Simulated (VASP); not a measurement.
A run of VASP 6.6.1 is set up as follows.

File INCAR:

```
SYSTEM = Ga4CN4
ALGO = Normal ; DIPOL = 0.5 0.5 0.326
EDIFF = 1E-6 ; EDIFFG = -0.025
ENCUT = 520 ; GGA = PE
IBRION = 2 ; IDIPOL = 3
ISIF = 2 ; ISMEAR = 0
ISPIN = 2 ; KPAR = 8
LASPH = .True. ; LCHARG = .False.
LDIPOL = .True. ; LORBIT = 11
LREAL = .False. ; LWAVE = .False.
MAGMOM = 0 0 0 0 0 0 0 0 2 ; NELM = 150
NSW = 36 ; PREC = Accurate
SIGMA = 0.05
```

The input KPOINTS:

```
k-points
0
Gamma
  8 5 1
  0 0 0
```

Contents of POSCAR:

```
Ga4CN4
1.0
    3.2186527183      0.0000000000      0.0000000000
    0.0000000000      5.2434880756      0.0000000000
    0.0000000000      0.0000000000     19.1910778357
Ga N C
4 4 1
Selective dynamics
Direct
    0.0000000000      0.0008659247      0.2084301900  F F F
    0.5000000000      0.5008659247      0.2568456576  F F F
    0.5000000000      0.9918618151      0.3610150165  F F F
    0.0000000000      0.4623164221      0.3897090822  F F F
    0.0000000000      0.6241340753      0.2084301900  F F F
    0.5000000000      0.1241340753      0.2568456576  F F F
    0.5000000000      0.6214454689      0.3602829978  F F F
    0.0000000000      0.1155219640      0.4007632037  F F F
    0.1666666667      0.6155219640      0.4914725480  F F T
```

Potentials or basis: VASP PAW PBE potentials, release 64 (Ga_d, N, C).

Command:

```console
$ cat potpaw_PBE.64/Ga_d/POTCAR potpaw_PBE.64/N/POTCAR potpaw_PBE.64/C/POTCAR > POTCAR
$ mpirun -np 8 vasp_std > vasp.out
```

(1) Predict the band gap on the k mesh.

(2) Predict the energy gained by relaxing.

Results:

(1) 0.08 eV (least direct gap 0.19 eV).

(2) 0.1 meV/atom.

Timing: the PBE relaxation behind this (9 atoms in its input) needed 9.5 min of wall time on 8 MPI ranks of Intel Xeon 6975P-C (Granite Rapids). The host was shared, so the time is rough.
